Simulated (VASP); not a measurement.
A run of VASP 6.6.1 is set up as follows.

Contents of INCAR:

```
SYSTEM = BiO5
  PREC = Accurate
  ENCUT = 600
  EDIFF = 1E-7
  ISMEAR = 0
  SIGMA = 0.2
  LREAL = .False.
  LASPH = .True.
  NELM = 120
  ALGO = Normal
  ISIF = 3
  LWAVE = .False.
  LCHARG = .False.
  GGA = PE
  IBRION = 2
  NSW = 36
  EDIFFG = -0.08
  GGA_COMPAT = .False.
  NELMIN = 4
```

File KPOINTS:

```
regular mesh
0
Gamma
  4 4 4
  0 0 0
```

POSCAR

```
BiO5
1.0
    4.7204306100      0.0000000000      0.0000000000
   -2.3602153100      4.0880128300      0.0000000000
    0.0000000000      0.0000000000      3.8220258700
Bi O
1 5
Direct
    0.0000000000      0.0000000000      0.0000000000
    0.3333333300      0.6666666700      0.0000000000
    0.6666666700      0.3333333300      0.0000000000
    0.5000000000      0.0000000000      0.5000000000
    0.5000000000      0.5000000000      0.5000000000
    0.0000000000      0.5000000000      0.5000000000
```

Potentials or basis: VASP PAW PBE potentials, release 64 (Bi_d, O).

Run with:

```console
$ cat potpaw_PBE.64/Bi_d/POTCAR potpaw_PBE.64/O/POTCAR > POTCAR
$ mpirun -np 1 vasp_std > vasp.out
```

(1) Predict the relaxed cell.

(2) What does it give for the band gap on the k mesh?

Results:

(1) a = 3.900 Å, b = 3.900 Å, c = 5.101 Å, α = 90.00°, β = 90.00°, γ = 120.00°.

(2) zero (an odd number of electrons rules out a gap without spin polarisation).

Caveat: a cell axis changed by over 15 % at a fixed basis, so the end point is rough; spin-orbit coupling is left out, which moves the levels of the heavy elements; an odd number of electrons without spin polarisation forces a metal; a magnetic or distorted state may lie lower.

The PBE cell relaxation behind this (6 atoms in its input) needed 4.7 min of wall time on one MPI rank of Intel Xeon 6975P-C (Granite Rapids). The host was shared, so the time is rough.
